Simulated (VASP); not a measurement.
Runs of VASP 6.6.1 on Au. The structure is that of space group Fm-3m (No. 225), or close to it. The cells are those of the table. 

```csv
task,cell,k mesh for the DOS,occupations for the DOS,gap on the mesh (eV),pressure (GPa)
single point,"a = 2.939 Å, angles 60.0°, 1 atom",-,-,none,(a)
electric field gradients,"a = 2.997 Å, angles 60.0°, 1 atom",-,-,none,-6.9
single point,"a = 2.997 Å, angles 60.0°, 1 atom",-,-,none,-6.9
electric field gradients,"a = 2.959 Å, angles 60.0°, 1 atom",-,-,none,-2.8
```

Alike in all rows: level PBE; potentials or basis VASP PAW PBE potentials, release 64 (Au); no spin polarisation; k mesh 14 × 14 × 14; cutoff (eV) 520; smearing fermi-dirac 0.03 eV.

Question: Estimate the missing entries.

Answer: (a) -0.2.

Caveats: spin-orbit coupling is left out, which moves the levels of the heavy elements.

A k mesh can miss the band edges, and the runs leave out spin-orbit coupling on Au.

A gap of «none» marks levels without a gap at the run's occupations.

Run times: 4 timed runs behind this took 14 to 24 s of wall time each, on one MPI rank of Intel Xeon 6975P-C. Launch command: `mpirun -np 1 vasp_std > vasp.out`. The hosts were shared with other jobs.
